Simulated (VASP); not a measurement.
# In (P6_3/mmc) in VASP: elastic constants with PBEsol

Aim: the elastic constants of In with PBEsol.

All numbers are computed with VASP 6.6.1; they aren't measurements. Logs are shortened: lines on timing, memory, paths and dates and some standing lists are left out, and cuts for length are marked.

### Step 1. The cell of the first run

Symmetry: P6_3/mmc, No. 194, hexagonal system. Conventional cell: a = 3.335 Å, b = 3.335 Å, c = 5.509 Å, α = 90.00°, β = 90.00°, γ = 120.00°. In (site symmetry -6m2) has 12 In at 3.34 to 3.36 Å within 4.4 Å.

This isn't the form of In at room conditions, which is tetragonal.

### Step 2. Elastic constants, PBEsol

Input file INCAR:

```
SYSTEM = In
PREC     = Accurate       ! precision mode
ENCUT    = 600            ! plane-wave cutoff, eV
EDIFF    = 1E-8           ! SCF threshold, eV
ISMEAR   = -1             ! smearing method
SIGMA    = 0.05           ! smearing width, eV
LREAL    = .False.        ! projectors in reciprocal space
LASPH    = .True.         ! aspherical terms in the spheres
NELM     = 60             ! most SCF steps
ALGO     = Normal         ! electronic algorithm
ISIF     = 3              ! what is computed and relaxed
LWAVE    = .False.        ! write WAVECAR
LCHARG   = .False.        ! write CHGCAR
GGA      = PS             ! functional
NBANDS   = 20             ! bands
IBRION   = 6              ! ionic algorithm
NFREE    = 2            
POTIM    = 0.015          ! step
NSW      = 1              ! ionic steps
```

Input file KPOINTS:

```
Automatic mesh
0
Gamma
  8 8 4
  0 0 0
```

Input file POSCAR:

```
In
1.0
    3.3354847820      0.0000000000      0.0000000000
   -1.6677423910      2.8886145552      0.0000000000
    0.0000000000      0.0000000000      5.5091429200
In
2
Direct
    0.6666666667      0.3333333333      0.7500000000
    0.3333333333      0.6666666667      0.2500000000
```

Potentials or basis: VASP PAW PBE potentials, release 64 (In_d).

Run with:

```bash
$ cat potpaw_PBE.64/In_d/POTCAR > POTCAR
$ mpirun -np 1 vasp_std > vasp.out
```

OUTCAR:

```text
SYSTEM = In
   PREC = Accurate
   ENCUT = 600
   EDIFF = 1E-8
   ISMEAR = -1
   LREAL = .False.
   LASPH = .True.
   NELM = 60
   ISIF = 3
   GGA = PS
   IBRION = 6
   NFREE = 2
   POTIM = 0.015
   NSW = 1

 ion  position               nearest neighbor table
   1  0.667  0.333  0.750-   2 3.36   2 3.36   2 3.36   2 3.36   2 3.36   2 3.36
   2  0.333  0.667  0.250-   1 3.36   1 3.36   1 3.36   1 3.36   1 3.36   1 3.36

  LATTYP: Found a hexagonal cell.
 ALAT       =     3.3354847820
 C/A-ratio  =     1.6516768266

  Lattice vectors:

 A1 = (   3.3354847820,   0.0000000000,   0.0000000000)
 A2 = (  -1.6677423910,   2.8886145552,   0.0000000000)
 A3 = (   0.0000000000,   0.0000000000,   5.5091429200)

Analysis of symmetry for initial positions (statically):
=====================================================================
 Subroutine PRICEL returns:
 Original cell was already a primitive cell.

 Routine SETGRP: Setting up the symmetry group for a
 hexagonal supercell.

 Subroutine GETGRP returns: Found 24 space group operations
 (whereof 12 operations were pure point group operations)
 out of a pool of 24 trial point group operations.

The static configuration has the point symmetry D_3d.
 The point group associated with its full space group is D_6h.

Analysis of symmetry for dynamics (positions and initial velocities):
=====================================================================
 Subroutine PRICEL returns:
 Original cell was already a primitive cell.

 Routine SETGRP: Setting up the symmetry group for a
 hexagonal supercell.

 Subroutine GETGRP returns: Found 24 space group operations
 (whereof 12 operations were pure point group operations)
 out of a pool of 24 trial point group operations.

[... 346 lines left out ...]
 fundamental gap:      0.0303501843
 Fermi energy:         7.2579755174

 k-point     1 :       0.0000    0.0000    0.0000
  band No.  band energies     occupation
      1      -7.4061      2.00000
      2      -7.3506      2.00000
      3      -7.3061      2.00000
      4      -7.3061      2.00000
      5      -7.2793      2.00000
      6      -7.2793      2.00000
[... 541 lines left out ...]
     19      15.7577      0.00000
     20      15.7979      0.00000

 [... further k-points ...]

------------------------ aborting loop because EDIFF is reached ----------------------------------------

  FORCE on cell =-STRESS in cart. coord.  units (eV):
  Direction    XX          YY          ZZ          XY          YZ          ZX
  --------------------------------------------------------------------------------------
  -------------------------------------------------------------------------------------
  Total       -0.5782427     -0.5782427     -0.1169138      0.0000000      0.0000000      0.0000000
  in kB      -17.4537258    -17.4537258     -3.5289367      0.0000000      0.0000000      0.0000000
  external PRESSURE =     -12.8121294 kB  Pullay stress =       0.0000000 kB
[... 17 lines left out ...]
  FREE ENERGIE OF THE ION-ELECTRON SYSTEM (eV)
  ---------------------------------------------------
  free  energy   TOTEN  =        -5.8635105901 eV

  energy  without entropy=       -5.8478389907  energy(sigma->0) =       -5.85567479

 INTERNAL STRAIN TENSORS FROM STRAINED CELLS
 ============================================

 INTERNAL STRAIN TENSOR FOR ION    1 for displacements in x,y,z  (eV/Angst):
          X           Y           Z          XY          YZ          ZX
  --------------------------------------------------------------------------------
  x     0.00000     0.00000    -0.00000     0.23196    -0.00000    -0.00000
  y     0.22892    -0.35257    -0.00000    -0.00025    -0.00004    -0.00021
  z    -0.00000    -0.00000     0.00000     0.00000    -0.00892     0.00000

 INTERNAL STRAIN TENSORS FROM DISPLACED ATOMS
 ============================================

 INTERNAL STRAIN TENSOR FOR ION    1 for displacements in x,y,z  (eV/Angst):
          X           Y           Z          XY          YZ          ZX
  --------------------------------------------------------------------------------
  x     0.00000     0.00000     0.00000     0.20747     0.00000     0.00000
  y     0.20747    -0.20747    -0.00000     0.00000     0.00000     0.00000
  z     0.00000     0.00000     0.00000     0.00000     0.00000     0.00000

 INTERNAL STRAIN TENSOR FOR ION    2 for displacements in x,y,z  (eV/Angst):
          X           Y           Z          XY          YZ          ZX
  --------------------------------------------------------------------------------
  x     0.00000     0.00000     0.00000    -0.20747     0.00000     0.00000
  y    -0.20747     0.20747     0.00000     0.00000     0.00000     0.00000
  z    -0.00000    -0.00000    -0.00000     0.00000     0.00000     0.00000

 Eigenvectors and eigenvalues of the dynamical matrix
 ----------------------------------------------------

   1 f  =    2.667701 THz    16.761659 2PiTHz   88.984923 cm-1    11.032719 meV
             X         Y         Z           dx          dy          dz
      1.667742  0.962872  4.131857     0.000000    0.000000    0.707107
     -0.000000  1.925743  1.377286     0.000000    0.000000   -0.707107
[... 21 lines left out ...]
   6 f  =    0.000000 THz     0.000000 2PiTHz    0.000000 cm-1     0.000000 meV
             X         Y         Z           dx          dy          dz
      1.667742  0.962872  4.131857     0.000000    0.000000    0.707107
     -0.000000  1.925743  1.377286     0.000000    0.000000    0.707107

--------------------------------------------------------------------------------------------------------

 ELASTIC MODULI CONTR FROM IONIC RELAXATION (kBar)
 Direction    XX          YY          ZZ          XY          YZ          ZX
 --------------------------------------------------------------------------------
 XX         -14.9265     14.9265      0.0000      0.0000      0.0000      0.0000
 YY          14.9265    -14.9265     -0.0000      0.0000      0.0000      0.0000
 ZZ           0.0000     -0.0000     -0.0000      0.0000      0.0000      0.0000
 XY           0.0000      0.0000      0.0000    -14.9265      0.0000      0.0000
 YZ           0.0000      0.0000      0.0000      0.0000      0.0000      0.0000
 ZX           0.0000      0.0000      0.0000      0.0000      0.0000      0.0000
 --------------------------------------------------------------------------------

 TOTAL ELASTIC MODULI (kBar)
 Direction    XX          YY          ZZ          XY          YZ          ZX
 --------------------------------------------------------------------------------
 XX         187.9748    328.9134    561.8393      0.0000      0.0000      0.0000
 YY         328.9134    187.9748    561.8393      0.0000      0.0000      0.0000
 ZZ         561.8393    561.8393     68.0633      0.0000      0.0000      0.0000
 XY           0.0000      0.0000      0.0000    -70.4693      0.0000      0.0000
 YZ           0.0000      0.0000      0.0000      0.0000   -601.5590      0.0000
 ZX           0.0000      0.0000      0.0000      0.0000      0.0000   -601.5591
 --------------------------------------------------------------------------------
```

OSZICAR:

```text
N       E                     dE             d eps       ncg     rms          rms(c)
DAV:   1     0.217415174832E+03    0.21742E+03   -0.14090E+04  1208   0.196E+03
[... 207 lines left out ...]
DAV:   2    -0.586359589848E+01   -0.12095E-01   -0.12644E-01  2052   0.355E+00    0.142E-01
DAV:   3    -0.586354619678E+01    0.49702E-04   -0.87830E-04  1892   0.337E-01    0.110E-01
DAV:   4    -0.586352005157E+01    0.26145E-04   -0.72072E-05  2040   0.114E-01    0.740E-02
DAV:   5    -0.586351110952E+01    0.89420E-05   -0.23853E-05  1944   0.724E-02    0.181E-02
DAV:   6    -0.586351066843E+01    0.44109E-06   -0.69300E-06  1924   0.389E-02    0.411E-03
DAV:   7    -0.586351058340E+01    0.85027E-07   -0.36248E-07  1844   0.706E-03    0.227E-03
DAV:   8    -0.586351059010E+01   -0.66984E-08   -0.22540E-08  1208   0.109E-03
  17 F= -.58635106E+01 E0= -.58556748E+01  d E =-.156716E-01
```

stdout:

```text
POSCAR found type information on POSCAR In
 POSCAR found :  1 types and       2 ions
 scaLAPACK will be used
 -----------------------------------------------------------------------------
|                                                                             |
|                                                                             |
|     You enforced a specific xc type in the INCAR file but a different       |
|     I HOPE YOU KNOW WHAT YOU ARE DOING!                                     |
[... 32 lines left out ...]
 Finite differences progress:
 bond charge predicted
 Finite differences progress:
 bond charge predicted
 Finite differences progress:
 bond charge predicted
 Finite differences progress:
 bond charge predicted
 Finite differences progress:
 bond charge predicted
 Finite differences progress:
 bond charge predicted
 Finite differences progress:
```

It took 15 min on 1 thread of AMD EPYC 7R13 (Zen 3), shared host; peak memory 0.31 GiB.

Results:

```
Voigt bulk modulus            : 36 GPa
Highest phonon frequency at Γ : 89 cm⁻¹
```

Phonon frequencies in cm⁻¹ (negative: imaginary):
```tsv
q point	frequencies
(0.000, 0.000, 0.000)	0 0 0 20 20 89
```

Elastic tensor in Voigt notation (GPa, in the Cartesian axes of the cell as first typed):
```
 17  31  55   0   0   0
 31  17  55   0   0   0
 55  55   6   0   0   0
  0   0   0 -60   0   0
  0   0   0   0 -60   0
  0   0   0   0   0  -7
```

Clamped-ion elastic tensor (GPa):
```
 19  30  55   0   0   0
 30  19  55   0   0   0
 55  55   6   0   0   0
  0   0   0 -60   0   0
  0   0   0   0 -60   0
  0   0   0   0   0  -6
```

Pressure term: the pressures along x, y and z are −1.8, −1.8 and −0.35 GPa, from OUTCAR's first "in kB" line. That line isn't among those quoted here. With IBRION = 6, VASP's tables follow a convention in which the nine constants of the upper-left block (C11, C12, …, C33) lack the cell's pressure, while stability, moduli and sound speeds follow from the slopes of stress against strain, which include it. So each of those nine had the mean of the pressures along its two axes added, and the others, such as C44, are unchanged. For a stress that isn't hydrostatic this is approximate, and the constants may still be off by about 1.4 GPa. That makes C11 17 GPa in place of 19, and the Voigt bulk modulus 36 GPa in place of 37. The table in the OUTCAR excerpt is as VASP printed it.

Caveat: the cell is under stress, which shifts elastic constants; the elastic tensor has a negative eigenvalue, so either the cell is unstable as it stands or the mesh is too thin; the PAW data sets were made with another functional, which shifts forces and pressure a little; spin-orbit coupling is left out, which moves the levels of the heavy elements.
